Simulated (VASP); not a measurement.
# MgS (F-43m) in VASP: single point with PBEsol

Aim: the single point of MgS with PBEsol.

Everything below comes from runs of VASP 6.6.1. Logs are shortened: lines on timing, memory, paths and dates and some standing lists are left out, and cuts for length are marked.

### 1 The cell of the first run

It takes space group F-43m (No. 216, cubic). Conventional cell: a = 5.651 Å, b = 5.651 Å, c = 5.651 Å, α = 90.00°, β = 90.00°, γ = 90.00°. Mg (site symmetry -43m) has 4 S at 2.45 Å within 3.2 Å. Within 3.2 Å of S (site symmetry -43m) lie 4 Mg at 2.45 Å.

### 2 Single point, PBEsol, non-collinear spin, zero start, spin-orbit coupling

Contents of INCAR:

```
ALGO = Normal ; EDIFF = 1E-6
ENCUT = 600 ; GGA = PS
GGA_COMPAT = F ; ISIF = 2
ISMEAR = 0 ; LASPH = T
LCHARG = T ; LORBIT = 11
LORBMOM = T ; LREAL = F
LSORBIT = T ; LVHAR = T
LWAVE = F ; MAGMOM = 0 0 0 0 0 0
NBANDS = 20 ; NELM = 200
PREC = Accurate ; SIGMA = 0.01
```

Contents of KPOINTS:

```
k-points
0
Gamma
  6 6 6
```

Contents of POSCAR:

```
MgS
1.0
    0.0000000000      2.8257015369      2.8257015369
    2.8257015369      0.0000000000      2.8257015369
    2.8257015369      2.8257015369      0.0000000000
Mg S
1 1
Direct
    0.0000000000      0.0000000000      0.0000000000
    0.2500000000      0.2500000000      0.2500000000
```

Potentials or basis: VASP PAW PBE potentials, release 64 (Mg, S).

Launch:

```sh
cat potpaw_PBE.64/Mg/POTCAR potpaw_PBE.64/S/POTCAR > POTCAR
mpirun -np 1 vasp_ncl > vasp.out
```

OUTCAR:

```text
EDIFF = 1E-6
   ENCUT = 600
   GGA = PS
   ISIF = 2
   ISMEAR = 0
   LASPH = T
   LORBIT = 11
   LREAL = F
   LSORBIT = T
   NELM = 200
   PREC = Accurate

 ion  position               nearest neighbor table
   1  0.000  0.000  0.000-   2 2.45   2 2.45   2 2.45   2 2.45
   2  0.250  0.250  0.250-   1 2.45   1 2.45   1 2.45   1 2.45

  LATTYP: Found a face centered cubic cell.
 ALAT       =     5.6514030738

  Lattice vectors:

 A1 = (   0.0000000000,   2.8257015369,   2.8257015369)
 A2 = (   2.8257015369,   0.0000000000,   2.8257015369)
 A3 = (   2.8257015369,   2.8257015369,   0.0000000000)

Analysis of symmetry for initial positions (statically):
=====================================================================
 Subroutine PRICEL returns:
 Original cell was already a primitive cell.

 Routine SETGRP: Setting up the symmetry group for a
 face centered cubic supercell.

 Subroutine GETGRP returns: Found 24 space group operations
 (whereof 24 operations were pure point group operations)
 out of a pool of 48 trial point group operations.

The static configuration has the point symmetry T_d .

Analysis of symmetry for dynamics (positions and initial velocities):
=====================================================================
 Subroutine PRICEL returns:
 Original cell was already a primitive cell.

 Routine SETGRP: Setting up the symmetry group for a
 face centered cubic supercell.

 Subroutine GETGRP returns: Found 24 space group operations
 (whereof 24 operations were pure point group operations)
 out of a pool of 48 trial point group operations.

The dynamic configuration has the point symmetry T_d .

Analysis of structural, dynamic, and magnetic symmetry:
=====================================================================
 Subroutine PRICEL returns:
 Original cell was already a primitive cell.

 Routine SETGRP: Setting up the symmetry group for a
 face centered cubic supercell.

 Subroutine GETGRP returns: Found 24 space group operations
 (whereof 24 operations were pure point group operations)
 out of a pool of 48 trial point group operations.

The overall configuration has the point symmetry T_d .

 Subroutine INISYM returns: Found 24 space group operations
 (whereof 24 operations are pure point group operations),
 and found     1 'primitive' translations

----------------------------------------------------------------------------------------

                                     Primitive cell

  volume of cell :      45.1241

  direct lattice vectors                    reciprocal lattice vectors
     0.000000000  2.825701537  2.825701537    -0.176947209  0.176947209  0.176947209
     2.825701537  0.000000000  2.825701537     0.176947209 -0.176947209  0.176947209
     2.825701537  2.825701537  0.000000000     0.176947209  0.176947209 -0.176947209

  length of vectors
     3.996145437  3.996145437  3.996145437     0.306481556  0.306481556  0.306481556

  position of ions in fractional coordinates (direct lattice)
     0.000000000  0.000000000  0.000000000
     0.250000000  0.250000000  0.250000000

  ion indices of the primitive-cell ions
   primitive index   ion index
                 1           1
                 2           2

----------------------------------------------------------------------------------------

 KPOINTS: k-points

Automatic generation of k-mesh.
 Grid dimensions read from file:
 generate k-points for:    6    6    6

 Generating k-lattice:

  Cartesian coordinates                     Fractional coordinates (reciprocal lattice)
    -0.029491201  0.029491201  0.029491201     0.166666667  0.000000000  0.000000000
     0.029491201 -0.029491201  0.029491201     0.000000000  0.166666667  0.000000000
     0.029491201  0.029491201 -0.029491201     0.000000000  0.000000000  0.166666667

  Length of vectors
     0.051080259  0.051080259  0.051080259

  Shift w.r.t. Gamma in fractional coordinates (k-lattice)
     0.000000000  0.000000000  0.000000000

 Subroutine IBZKPT returns following result:
 ===========================================

 Found     22 irreducible k-points:

 Following reciprocal coordinates:
            Coordinates               Weight
  0.000000  0.000000  0.000000      1.000000
  0.166667  0.000000  0.000000      4.000000
 -0.166667  0.000000  0.000000      4.000000
  0.333333  0.000000  0.000000      4.000000
 -0.333333  0.000000  0.000000      4.000000
  0.500000  0.000000  0.000000      4.000000
[... 14 lines left out ...]
 -0.333333  0.333333  0.166667     24.000000
 -0.333333  0.500000  0.166667     12.000000
[... 25 lines left out ...]
   ISYM   =      2    0-nonsym 1-usesym 2-fastsym
   POTIM  = 0.5000    time-step for ionic-motion
   TEBEG  =    0.0;   TEEND  =   0.0 temperature during run
   PSTRESS=    0.0 pullay stress
   NELECT =       8.0000    total number of electrons
   NUPDOWN=      -1.0000    fix difference up-down
   EMIN   =  10.00;   EMAX   =-10.00  energy-range for DOS
   EFERMI =   0.00;   METHOD = LEGACY
   ISMEAR =     0;   SIGMA  =   0.01  broadening in eV -4-tet -1-fermi 0-gaus
   EFERMI_NEDOS =   21; number of points for ismear=-14 and -15
   IALGO  =     38    algorithm
   IMIX   =      4    mixing-type and parameters
     AMIX     =   0.40;   BMIX     =  1.00
     AMIX_MAG =   1.60;   BMIX_MAG =  1.00
  volume/ion in A,a.u.               =      22.56       152.26
  Fermi-wavevector in a.u.,A,eV,Ry     =   0.919677  1.737937 11.507880  0.845805
  Thomas-Fermi vector in A             =   2.044897
   LORBIT       =     11    0 simple, 1 ext, 2 COOP (PROOUT), +10 PAW based schemes
   GGA     = PS    functional components
   LHFCALC =     F    Hartree Fock is set to
   AEXX    =    0.0000 exact exchange contribution
   IVDW    =     0    specifies the selected vdW correction
   LEPSILON=     F    determine dielectric tensor
   LRPA    =     F    only Hartree local field effects (RPA)
 Gauss-broadening in eV      SIGMA  =   0.01
  energy-cutoff  :      600.00
  volume of cell :       45.12
 maximum number of plane-waves:      3048
   NGX = 15   NGY = 15   NGZ = 15

 number of electron       8.0000000 magnetization       0.0000000     -0.0000000     -0.0000000

 number of electron       8.0000000 magnetization       0.0000000     -0.0000000      0.0000000

 number of electron       8.0000000 magnetization       0.0000000      0.0000000      0.0000000

 number of electron       8.0000000 magnetization      -0.0000000     -0.0000000     -0.0000000

 Free energy of the ion-electron system (eV)
  ---------------------------------------------------
  ext. energy  EPLUGINS =         0.00000000
  ---------------------------------------------------
  free energy    TOTEN  =        -8.91832038 eV

  energy without entropy =       -8.91832038  energy(sigma->0) =       -8.91832038

 E-fermi :   1.1721     XC(G=0):  -8.5980

 val. band max:        1.0645508631   @ k =   0.0000   0.0000   0.0000
 cond. band min:       4.3592825161   @ k =   0.0000   0.0000   0.0000
 fundamental gap:      3.2947316530
 Fermi energy:         1.1720686834

 k-point     1 :       0.0000    0.0000    0.0000
  band No.  band energies     occupation
      1     -10.2510      1.00000
      2     -10.2510      1.00000
      3       0.9801      1.00000
      4       0.9801      1.00000
      5       1.0646      1.00000
      6       1.0646      1.00000
[... 495 lines left out ...]
     19      14.8082      0.00000
     20      14.8262      0.00000

------------------------ aborting loop because EDIFF is reached ----------------------------------------

  FORCE on cell =-STRESS in cart. coord.  units (eV):
  Direction    XX          YY          ZZ          XY          YZ          ZX
  --------------------------------------------------------------------------------------
  -------------------------------------------------------------------------------------
  Total       -0.0159371     -0.0159371     -0.0159371      0.0000000      0.0000000      0.0000000
  in kB       -0.5658640     -0.5658640     -0.5658640      0.0000000      0.0000000      0.0000000
  external PRESSURE =      -0.5658640 kB  Pullay stress =       0.0000000 kB

 VOLUME and BASIS-vectors are now :
 -----------------------------------------------------------------------------
  energy-cutoff  :      600.00
  volume of cell :       45.12
      direct lattice vectors                 reciprocal lattice vectors
     0.000000000  2.825701537  2.825701537    -0.176947209  0.176947209  0.176947209
     2.825701537  0.000000000  2.825701537     0.176947209 -0.176947209  0.176947209
     2.825701537  2.825701537  0.000000000     0.176947209  0.176947209 -0.176947209

 POSITION                                       TOTAL-FORCE (eV/Angst)
 -----------------------------------------------------------------------------------
      0.00000      0.00000      0.00000         0.000000      0.000000      0.000000
      1.41285      1.41285      1.41285        -0.000000     -0.000000     -0.000000
 -----------------------------------------------------------------------------------
    total drift:                                0.000000      0.000000      0.000000

  FREE ENERGIE OF THE ION-ELECTRON SYSTEM (eV)
  ---------------------------------------------------
  free  energy   TOTEN  =        -8.9183203810 eV

  energy  without entropy=       -8.9183203810  energy(sigma->0) =       -8.91832038

 orbital moment (x)

 # of ion     p       d       tot
 ----------------------------------------
  1        -0.000  -0.000  -0.000
  2        -0.000   0.000  -0.000
 ----------------------------------------
           -0.000  -0.000  -0.000

 orbital moment (y)

 # of ion     p       d       tot
 ----------------------------------------
  1         0.000   0.000   0.000
  2        -0.000   0.000  -0.000
 ----------------------------------------
            0.000   0.000   0.000

 orbital moment (z)

 # of ion     p       d       tot
 ----------------------------------------
  1        -0.000  -0.000  -0.000
  2         0.000   0.000   0.000
 ----------------------------------------
           -0.000  -0.000  -0.000

 Spin-Orbit-Coupling matrix elements

 Ion:    1  E_soc:     -0.0000460
 l=   1
     0.0000000    -0.0000076    -0.0000076
    -0.0000076     0.0000000    -0.0000076
    -0.0000076    -0.0000076     0.0000000
 l=   2
     0.0000000    -0.0000000     0.0000000    -0.0000000    -0.0000000
    -0.0000000     0.0000000    -0.0000000    -0.0000000    -0.0000000
     0.0000000    -0.0000000     0.0000000    -0.0000000     0.0000000
    -0.0000000    -0.0000000    -0.0000000     0.0000000    -0.0000000
    -0.0000000    -0.0000000     0.0000000    -0.0000000     0.0000000
 l=   3
     0.0000000     0.0000000     0.0000000     0.0000000     0.0000000     0.0000000     0.0000000
     0.0000000     0.0000000     0.0000000     0.0000000     0.0000000     0.0000000     0.0000000
     0.0000000     0.0000000     0.0000000     0.0000000     0.0000000     0.0000000     0.0000000
     0.0000000     0.0000000     0.0000000     0.0000000     0.0000000     0.0000000     0.0000000
     0.0000000     0.0000000     0.0000000     0.0000000     0.0000000     0.0000000     0.0000000
     0.0000000     0.0000000     0.0000000     0.0000000     0.0000000     0.0000000     0.0000000
     0.0000000     0.0000000     0.0000000     0.0000000     0.0000000     0.0000000     0.0000000

 Ion:    2  E_soc:     -0.0016445
 l=   1
     0.0000000    -0.0002741    -0.0002741
    -0.0002741     0.0000000    -0.0002741
    -0.0002741    -0.0002741     0.0000000
 l=   2
     0.0000000     0.0000000     0.0000000     0.0000000     0.0000000
     0.0000000     0.0000000     0.0000000     0.0000000     0.0000000
     0.0000000     0.0000000     0.0000000     0.0000000     0.0000000
     0.0000000     0.0000000     0.0000000     0.0000000     0.0000000
     0.0000000     0.0000000     0.0000000     0.0000000     0.0000000
 l=   3
     0.0000000     0.0000000     0.0000000     0.0000000     0.0000000     0.0000000     0.0000000
     0.0000000     0.0000000     0.0000000     0.0000000     0.0000000     0.0000000     0.0000000
     0.0000000     0.0000000     0.0000000     0.0000000     0.0000000     0.0000000     0.0000000
     0.0000000     0.0000000     0.0000000     0.0000000     0.0000000     0.0000000     0.0000000
     0.0000000     0.0000000     0.0000000     0.0000000     0.0000000     0.0000000     0.0000000
     0.0000000     0.0000000     0.0000000     0.0000000     0.0000000     0.0000000     0.0000000
     0.0000000     0.0000000     0.0000000     0.0000000     0.0000000     0.0000000     0.0000000

 total charge

# of ion       s       p       d       tot
------------------------------------------
    1        0.165   0.147   0.039   0.351
    2        1.305   2.485   0.000   3.789
--------------------------------------------------
tot          1.470   2.632   0.039   4.141

 magnetization (x)

# of ion       s       p       d       tot
------------------------------------------
    1        0.000   0.000   0.000   0.000
    2        0.000  -0.000   0.000  -0.000
--------------------------------------------------
tot          0.000   0.000   0.000   0.000

 magnetization (y)

# of ion       s       p       d       tot
------------------------------------------
    1        0.000   0.000   0.000   0.000
    2        0.000   0.000   0.000   0.000
--------------------------------------------------
tot          0.000   0.000   0.000   0.000

 magnetization (z)

# of ion       s       p       d       tot
------------------------------------------
    1       -0.000  -0.000   0.000  -0.000
    2        0.000   0.000   0.000   0.000
--------------------------------------------------
tot         -0.000  -0.000   0.000  -0.000
```

Wall time 28 s (1 thread of Intel Xeon 8481C, shared host); peak memory 0.32 GiB.

What came out:

```yaml
Free_energy: -8.9183 eV
Pressure: -0.1 GPa
Net_moment: 0.00 μB per cell
Valence_electrons_inside_the_program's_atomic_spheres: Mg 0.35; S 3.79
```

Moments on the atoms (μB; x, y, z):
```
Mg  0.00 0.00 0.00
S   0.00 0.00 0.00
```

Caveat: the PAW data sets were made with another functional, which shifts forces and pressure a little.
